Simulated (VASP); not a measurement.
# Si16P (a cell with a defect) in VASP: a series of runs

The runs below take Si16P (a cell with a defect) through single point, with PBE+D3(BJ).

All numbers are computed with VASP 6.6.1; they aren't measurements. Logs are shortened: lines on timing, memory, paths and dates and some standing lists are left out, and cuts for length are marked.

### Step 1. The cell of the first run

The cell holds a defect, 17 atoms: a = 7.679 Å, b = 7.679 Å, c = 7.679 Å, α = 60.00°, β = 60.00°, γ = 60.00°.

### Step 2. Single point, PBE+D3(BJ), collinear spin

Contents of INCAR:

```
PREC     = Accurate       # precision mode
ENCUT    = 400            # plane-wave cutoff, eV
EDIFF    = 1E-6           # SCF threshold, eV
ISMEAR   = -1             # smearing method
SIGMA    = 0.05           # smearing width, eV
LREAL    = False          # projectors in reciprocal space
LASPH    = True           # aspherical terms in the spheres
NELM     = 200            # most SCF steps
ALGO     = Normal         # electronic algorithm
ISIF     = 2              # what is computed and relaxed
LWAVE    = False          # write WAVECAR
LCHARG   = False          # write CHGCAR
ISPIN    = 2              # spin polarisation
MAGMOM   = 0 0 0 0 0 0 0 0 0 0 0 0 0 0 0 0 1 # initial moments
LORBIT   = 11             # projections on sites
GGA      = PE             # functional
IVDW     = 12             # dispersion correction
NBANDS   = 52             # bands
GGA_COMPAT= False
```

Contents of KPOINTS:

```
regular mesh
0
Gamma
  2 2 2
```

Contents of POSCAR:

```
Si16P
1.0
    0.0000000000      5.4300000000      5.4300000000
    5.4300000000      0.0000000000      5.4300000000
    5.4300000000      5.4300000000      0.0000000000
Si P
16 1
Direct
   -0.0330110497      0.0083885820      0.0042817680
    0.1224677716      0.1261325967      0.0942173112
    0.0471086556     -0.0130570902      0.4587476980
    0.1082412523      0.1131952118      0.6352025783
   -0.0385727440      0.5371731123      0.0006906077
    0.0773480663      0.6462799263      0.1336832413
   -0.0104419890      0.4805709024      0.5054327808
    0.0764917127      0.6448895028      0.6437108656
    0.4850000000     -0.0111694291      0.0093462247
    0.5982780847      0.0916850829      0.1585543278
    0.5116298343      0.0015009208      0.5403038674
    0.6418139963      0.1637661142      0.6170810313
    0.4607458564      0.4474493554      0.0145027624
    0.5856813996      0.6304327808      0.0829373849
    0.4427348066      0.4978176796      0.4509852670
    0.3882412523      0.7312062615      0.6473020258
    0.6614364641      0.4379005525      0.6631307551
```

Potentials or basis: VASP PAW PBE potentials, release 64 (Si, P).

Launch:

```sh
> cat potpaw_PBE.64/Si/POTCAR potpaw_PBE.64/P/POTCAR > POTCAR
> mpirun -np 1 vasp_std > vasp.out
```

OUTCAR:

```text
PREC = Accurate
   ENCUT = 400
   EDIFF = 1E-6
   ISMEAR = -1
   LREAL = False
   LASPH = True
   NELM = 200
   ISIF = 2
   ISPIN = 2
   LORBIT = 11
   GGA = PE
   IVDW = 12
 IVDW          = 12

 ion  position               nearest neighbor table
   1  0.967  0.008  0.004-   6 2.27   2 2.29   4 2.32  10 2.33
   2  0.122  0.126  0.094-   9 2.29   1 2.29   3 2.31   5 2.59
   3  0.047  0.987  0.459-   8 2.23   2 2.31   4 2.32  12 2.58  16 2.94
   4  0.108  0.113  0.635-   7 2.30   1 2.32   3 2.32  11 2.56  16 2.62  17 3.05
   5  0.961  0.537  0.001-   8 2.24   6 2.25  14 2.41   2 2.59
   6  0.077  0.646  0.134-   5 2.25   1 2.27   7 2.35  13 2.46
   7  0.990  0.481  0.505-  17 2.30   4 2.30   6 2.35   8 2.46
   8  0.076  0.645  0.644-   3 2.23   5 2.24  15 2.39   7 2.46  16 2.80
   9  0.485  0.989  0.009-   2 2.29  14 2.29  10 2.30  12 2.50
  10  0.598  0.092  0.159-  13 2.25   9 2.30   1 2.33  11 2.45
  11  0.512  0.002  0.540-  16 2.32  12 2.34  10 2.45   4 2.56
  12  0.642  0.164  0.617-  15 2.30  11 2.34  17 2.39   9 2.50   3 2.58
  13  0.461  0.447  0.015-  10 2.25  17 2.36  14 2.40   6 2.46  16 2.69
  14  0.586  0.630  0.083-   9 2.29  15 2.32  13 2.40   5 2.41
  15  0.443  0.498  0.451-  12 2.30  14 2.32   8 2.39  17 2.63  16 2.64
  16  0.388  0.731  0.647-  17 2.18  11 2.32   4 2.62  15 2.64  13 2.69   8 2.80   3 2.94
  17  0.661  0.438  0.663-  16 2.18   7 2.30  13 2.36  12 2.39  15 2.63   4 3.05

  LATTYP: Found a face centered cubic cell.
 ALAT       =    10.8600000000

  Lattice vectors:

 A1 = (   0.0000000000,   5.4300000000,   5.4300000000)
 A2 = (   5.4300000000,   0.0000000000,   5.4300000000)
 A3 = (   5.4300000000,   5.4300000000,   0.0000000000)

Analysis of symmetry for initial positions (statically):
=====================================================================
 Subroutine PRICEL returns:
 Original cell was already a primitive cell.

 Routine SETGRP: Setting up the symmetry group for a
 face centered cubic supercell.

 Subroutine GETGRP returns: Found  1 space group operations
 (whereof  1 operations were pure point group operations)
 out of a pool of 48 trial point group operations.

The static configuration has the point symmetry C_1 .

Analysis of symmetry for dynamics (positions and initial velocities):
=====================================================================
 Subroutine PRICEL returns:
 Original cell was already a primitive cell.

 Routine SETGRP: Setting up the symmetry group for a
 face centered cubic supercell.

 Subroutine GETGRP returns: Found  1 space group operations
 (whereof  1 operations were pure point group operations)
 out of a pool of 48 trial point group operations.

The dynamic configuration has the point symmetry C_1 .

Analysis of structural, dynamic, and magnetic symmetry:
=====================================================================
 Subroutine PRICEL returns:
 Original cell was already a primitive cell.

 Routine SETGRP: Setting up the symmetry group for a
 face centered cubic supercell.

 Subroutine GETGRP returns: Found  1 space group operations
 (whereof  1 operations were pure point group operations)
 out of a pool of 48 trial point group operations.

The overall configuration has the point symmetry C_1 .

 Subroutine INISYM returns: Found  1 space group operations
 (whereof  1 operations are pure point group operations),
 and found     1 'primitive' translations

----------------------------------------------------------------------------------------

                                     Primitive cell

  volume of cell :     320.2060

  direct lattice vectors                    reciprocal lattice vectors
     0.000000000  5.430000000  5.430000000    -0.092081031  0.092081031  0.092081031
     5.430000000  0.000000000  5.430000000     0.092081031 -0.092081031  0.092081031
     5.430000000  5.430000000  0.000000000     0.092081031  0.092081031 -0.092081031

  length of vectors
     7.679179644  7.679179644  7.679179644     0.159489025  0.159489025  0.159489025
[... 77 lines left out ...]
   number of dos      NEDOS =    301   number of ions     NIONS =     17
   total plane-waves  NPLWV = 125000
   dimension x,y,z NGX =    50 NGY =   50 NGZ =   50
   dimension x,y,z NGXF=   100 NGYF=  100 NGZF=  100
   ions per type =              16   1
   NGX,Y,Z   is equivalent  to a cutoff of  10.82, 10.82, 10.82 a.u.
   NGXF,Y,Z  is equivalent  to a cutoff of  21.65, 21.65, 21.65 a.u.
 SYSTEM =  unknown system
   PREC   = accura    normal or accurate (medium, high low for compatibility)
   ISTART =      0    job   : 0-new  1-cont  2-samecut
   ICHARG =      2    charge: 1-file 2-atom 10-const
   ISPIN  =      2    spin polarized calculation?
   LNONCOLLINEAR =      F non collinear calculations
   LSORBIT =      F    spin-orbit coupling
   LASPH  =      T    aspherical Exc in radial PAW
   ENCUT  =  400.0 eV  29.40 Ry    5.42 a.u.  12.52 12.52 12.52*2*pi/ulx,y,z
   NELM   =    200;   NELMIN=  2; NELMDL= -5     # of ELM steps
   EDIFF  = 0.1E-05   stopping-criterion for ELM
   LREAL  =      F    real-space projection
   EDIFFG = 0.1E-04   stopping-criterion for IOM
   NSW    =      0    number of steps for IOM
   IBRION =     -1    ionic relax: 0-MD 1-quasi-New 2-CG
   NFREE  =      0    steps in history (QN), initial steepest desc. (CG)
   ISIF   =      2    stress and relaxation
   ISYM   =      2    0-nonsym 1-usesym 2-fastsym
   POTIM  = 0.5000    time-step for ionic-motion
   TEBEG  =    0.0;   TEEND  =   0.0 temperature during run
   PSTRESS=    0.0 pullay stress
   NELECT =      69.0000    total number of electrons
   NUPDOWN=      -1.0000    fix difference up-down
   EMIN   =  10.00;   EMAX   =-10.00  energy-range for DOS
   EFERMI =   0.00;   METHOD = LEGACY
   ISMEAR =    -1;   SIGMA  =   0.05  broadening in eV -4-tet -1-fermi 0-gaus
   EFERMI_NEDOS =   21; number of points for ismear=-14 and -15
   IALGO  =     38    algorithm
   IMIX   =      4    mixing-type and parameters
     AMIX     =   0.40;   BMIX     =  1.00
     AMIX_MAG =   1.60;   BMIX_MAG =  1.00
  volume/ion in A,a.u.               =      18.84       127.11
  Fermi-wavevector in a.u.,A,eV,Ry     =   0.981480  1.854728 13.106528  0.963303
  Thomas-Fermi vector in A             =   2.112490
   LORBIT       =     11    0 simple, 1 ext, 2 COOP (PROOUT), +10 PAW based schemes
   GGA     = PE    functional components
   LHFCALC =     F    Hartree Fock is set to
   AEXX    =    0.0000 exact exchange contribution
   IVDW    =    12    specifies the selected vdW correction
   LEPSILON=     F    determine dielectric tensor
   LRPA    =     F    only Hartree local field effects (RPA)
 spin polarized calculation
  energy-cutoff  :      400.00
  volume of cell :      320.21
 maximum number of plane-waves:      5817
   NGX = 25   NGY = 25   NGZ = 25

 number of electron      68.9999999 magnetization       0.0000982

 number of electron      68.9999999 magnetization      -0.0000221

 Free energy of the ion-electron system (eV)
  ---------------------------------------------------
  ext. energy  EPLUGINS =         0.00000000
  ---------------------------------------------------
  free energy    TOTEN  =       -86.36410693 eV

  energy without entropy =      -86.32164623  energy(sigma->0) =      -86.34287658

 E-fermi :   6.7651     XC(G=0):  -9.7292

 val. band max:        6.7470850701   @ k =   0.0000   0.5000   0.5000
 cond. band min:       6.8195303074   @ k =   0.5000   0.5000   0.5000
 fundamental gap:      0.0724452373
 Fermi energy:         6.7650831010

 spin component 1

 k-point     1 :       0.0000    0.0000    0.0000
  band No.  band energies     occupation
      1      -6.7913      1.00000
      2      -4.8164      1.00000
      3      -3.7483      1.00000
      4      -3.5772      1.00000
      5      -3.3708      1.00000
      6      -2.8768      1.00000
[... 381 lines left out ...]
     45      10.1587      0.00000
     46      10.3639      0.00000
 Fermi energy:         6.7650831010

 spin component 2

 k-point     1 :       0.0000    0.0000    0.0000
  band No.  band energies     occupation
      1      -6.7913      1.00000
      2      -4.8164      1.00000
      3      -3.7483      1.00000
      4      -3.5772      1.00000
      5      -3.3708      1.00000
      6      -2.8768      1.00000
[... 381 lines left out ...]
     45      10.1587      0.00000
     46      10.3639      0.00000
 [bands above 46 left out]

------------------------ aborting loop because EDIFF is reached ----------------------------------------

 Edisp (eV)   -5.68900

 E8    (eV) :    -2.3392

  FORCE on cell =-STRESS in cart. coord.  units (eV):
  Direction    XX          YY          ZZ          XY          YZ          ZX
  --------------------------------------------------------------------------------------
  -------------------------------------------------------------------------------------
  Total       2.01885     4.40453     3.78117    -0.91033    -2.69702     5.51964
  in kB      10.10150    22.03841    18.91939    -4.55493   -13.49478    27.61799
  external pressure =       17.02 kB  Pullay stress =        0.00 kB

 VOLUME and BASIS-vectors are now :
 -----------------------------------------------------------------------------
  energy-cutoff  :      400.00
  volume of cell :      320.21
      direct lattice vectors                 reciprocal lattice vectors
     0.000000000  5.430000000  5.430000000    -0.092081031  0.092081031  0.092081031
     5.430000000  0.000000000  5.430000000     0.092081031 -0.092081031  0.092081031
     5.430000000  5.430000000  0.000000000     0.092081031  0.092081031 -0.092081031

 POSITION                                       TOTAL-FORCE (eV/Angst)
 -----------------------------------------------------------------------------------
      0.06880      5.27400      5.29630        -0.066077     -0.386384      0.118354
      1.19650      1.17660      1.34990         1.404520     -0.594738      0.839601
      7.85010      2.74680      5.61490         1.769891     -1.176075     -0.271899
      4.06380      4.03690      1.20240        -0.449033      0.549761      1.278493
      2.92060      5.22430      8.13740        -0.913086      0.258390     -2.262659
      4.23520      1.14590      3.92930        -0.636021      1.314711      0.039733
[... 9 lines left out ...]
      7.48530      5.62300      6.07860         0.183314     -0.869464     -0.047654
      5.97860      7.19240      5.96940        -0.366290      0.965568      0.406180
 -----------------------------------------------------------------------------------
    total drift:                               -0.000077      0.000092      0.000057

  FREE ENERGIE OF THE ION-ELECTRON SYSTEM (eV)
  ---------------------------------------------------
  free  energy   TOTEN  =       -92.0531024842 eV

  energy  without entropy=      -92.0106417853  energy(sigma->0) =      -92.03187213

 total charge

# of ion       s       p       d       tot
------------------------------------------
    1        0.748   0.974   0.000   1.722
    2        0.745   0.944   0.000   1.689
    3        0.761   0.926   0.000   1.687
    4        0.757   0.916   0.000   1.674
    5        0.754   0.935   0.000   1.689
    6        0.758   0.940   0.000   1.698
[... 9 lines left out ...]
   16        0.825   0.817   0.000   1.642
   17        1.072   1.452   0.000   2.524
--------------------------------------------------
tot         13.321  16.021   0.000  29.342

 magnetization (x)

# of ion       s       p       d       tot
------------------------------------------
    1        0.000   0.000   0.000   0.000
    2       -0.000  -0.000   0.000  -0.000
    3        0.000   0.000   0.000   0.000
    4        0.000   0.000   0.000   0.000
    5       -0.000  -0.000   0.000  -0.000
    6        0.000  -0.000   0.000  -0.000
[... 9 lines left out ...]
   16       -0.000  -0.000   0.000  -0.000
   17       -0.000  -0.000   0.000  -0.000
--------------------------------------------------
tot         -0.000  -0.000   0.000  -0.000
```

It took 7.6 min on 1 thread of Intel Xeon 8259CL, shared host; peak memory 0.49 GiB.

Results:

| Property | Result |
| --- | --- |
| Free energy | -92.0531 eV |
| Pressure | 1.7 GPa |
| Largest force | 2.454 eV/Å |
| Net moment | 0.00 μB per cell |
| Valence electrons inside the program's atomic spheres | Si 1.72, 1.69, 1.67, 1.70, 1.66, 1.64, 1.68, 1.65 (each value once); P 2.52 |
| Dispersion energy per atom | -0.335 eV |

Forces on the atoms (eV/Å):
```
Si  -0.066 -0.386  0.118
Si   1.405 -0.595  0.840
Si   1.770 -1.176 -0.272
Si  -0.449  0.550  1.278
Si  -0.913  0.258 -2.263
Si  -0.636  1.315  0.040
Si   0.922  0.093  0.448
Si  -1.899 -0.339 -0.385
Si  -0.719 -0.900  0.824
Si   0.506  1.343 -0.844
Si  -0.623 -1.216 -0.689
Si  -0.524  1.507 -0.538
Si   1.292 -0.769  1.154
Si  -0.601  0.522  0.082
Si   0.720 -0.303 -0.153
Si   0.183 -0.869 -0.048
P   -0.366  0.966  0.406
```

Levels at points of the mesh, in eV from the Fermi level:
Spin up:
| k point | band 32 | band 33 | band 34 | band 35 | band 36 | band 37 |
| --- | --- | --- | --- | --- | --- | --- |
| (0.00, 0.00, 0.00) | -1.18 | -1.01 | -0.59 | -0.46 | -0.09 | 0.25 |
| (0.50, 0.00, 0.00) | -1.26 | -1.01 | -0.59 | -0.13 | 0.52 | 0.70 |
| (0.00, 0.50, 0.00) | -1.00 | -0.96 | -0.50 | -0.02 | 0.50 | 0.62 |
| (0.00, 0.00, 0.50) | -1.16 | -0.85 | -0.63 | 0.41 | 0.49 | 0.65 |
| (0.50, 0.50, 0.50) | -1.13 | -0.93 | -0.69 | 0.05 | 0.58 | 0.69 |
| (0.50, 0.50, 0.00) | -1.44 | -1.30 | -0.05 | 0.27 | 0.73 | 1.09 |
| (0.00, 0.50, 0.50) | -1.06 | -0.82 | -0.55 | -0.02 | 0.71 | 1.10 |
| (0.50, 0.00, 0.50) | -1.23 | -1.18 | -0.50 | 0.17 | 0.77 | 0.95 |
Spin down:
```csv
k point,band 32,band 33,band 34,band 35,band 36,band 37
"(0.00, 0.00, 0.00)",-1.18,-1.01,-0.59,-0.46,-0.09,0.25
"(0.50, 0.00, 0.00)",-1.26,-1.01,-0.59,-0.13,0.52,0.70
"(0.00, 0.50, 0.00)",-1.00,-0.96,-0.50,-0.02,0.50,0.62
"(0.00, 0.00, 0.50)",-1.16,-0.85,-0.63,0.41,0.49,0.65
"(0.50, 0.50, 0.50)",-1.13,-0.93,-0.69,0.05,0.58,0.69
"(0.50, 0.50, 0.00)",-1.44,-1.30,-0.05,0.27,0.73,1.09
"(0.00, 0.50, 0.50)",-1.06,-0.82,-0.55,-0.02,0.71,1.10
"(0.50, 0.00, 0.50)",-1.23,-1.18,-0.50,0.17,0.77,0.95
```

Caveat: the k points lie up to 0.50 Å⁻¹ apart; the atoms stand as in a frame of molecular dynamics.

(Part 1 of 2 ends here.)
